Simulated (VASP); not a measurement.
Cs:

```
Cs
1.0
     4.92260    0.00000    0.00000
     0.00000    4.92260    0.00000
     0.00000    0.00000    4.92260
Cs
1
Direct
  0.00000 0.00000 0.00000
```

This isn't the form of Cs at room conditions, which is bcc.

| Quantity | Value |
| --- | --- |
| Program | VASP 6.6.1 |
| Task | relaxation of cell and atoms |
| Functional | BLYP |
| Potentials or basis | VASP PAW PBE potentials, release 64 (Cs_sv) |
| Cutoff | 500 eV |
| k mesh | 7 × 7 × 7 |
| Occupations | fermi-dirac, width 0.1 eV |
| Spin | no spin polarisation |

At the start: pressure 0.3 GPa; volume 119.28 Å³/atom.

Problem. How do energy, volume and symmetry change on relaxing?

Solution. Over 6 steps the energy falls by 23.9 meV/atom and the volume is 147.23 Å³/atom (+23.4 %); space group Pm-3m (No. 221, to 0.1 Å) before and after.

Step by step:
| step | energy change (eV) | largest force (eV/Å) | pressure (GPa) | volume (Å³) |
| --- | --- | --- | --- | --- |
| 1 | 0.0000 | 0.0000 | 0.32 | 119.28 |
| 2 | -0.0075 | 0.0000 | 0.25 | 123.47 |
| 3 | -0.0211 | 0.0000 | 0.09 | 136.60 |
| 4 | -0.0181 | 0.0000 | -0.09 | 165.59 |
| 5 | -0.0239 | 0.0000 | -0.01 | 148.74 |
| 6 | -0.0239 | 0.0000 | 0.00 | 147.23 |

Final structure:
```xyz
1
Lattice="5.2804 0.0000 0.0000 0.0000 5.2804 0.0000 0.0000 0.0000 5.2804" Properties=species:S:1:pos:R:3 pbc="T T T"
Cs    0.0000    0.0000    0.0000
```

Caveat: the volume moved by over 15 % at a fixed basis, so the end points are rough; the PAW data sets were made with another functional, which shifts forces and pressure a little.

Time and hardware: the BLYP cell relaxation behind this took 4.3 min of wall time on one MPI rank of Intel Xeon 8481C. The command was `mpirun -np 1 vasp_std > vasp.out`. The host was shared, so the time is rough.
